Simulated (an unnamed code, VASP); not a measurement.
# Ge in VASP and in the unnamed code

```
Ge
1.0
     0.00000    2.88000    2.88000
     2.88000    0.00000    2.88000
     2.88000    2.88000    0.00000
Ge
2
Direct
  0.00000 0.00000 0.00000
  0.25000 0.25000 0.25000
```

Alike in both runs: task single point; functional HSE06; k mesh 6 × 6 × 6; occupations fermi-dirac, width 0.02 eV; no spin polarisation.

|  | VASP | unnamed code |
| --- | --- | --- |
| version | VASP 6.6.1 | unnamed-code development build |
| potentials or method | VASP PAW PBE potentials, release 64 (Ge_d), cutoff 520 eV | plane waves, all-electron PAW datasets generated for the crystal |

|  | VASP | unnamed code | unnamed code less VASP |
| --- | --- | --- | --- |
| gap on the k mesh at the Fermi level (eV) | 0.33 | 0.33 | +0.008 |

The unnamed code ran all-electron here, and VASP with PAW potentials. The unnamed code's warnings: printed levels off.

Command: `mpirun -np 2 vasp_std > vasp.out`.
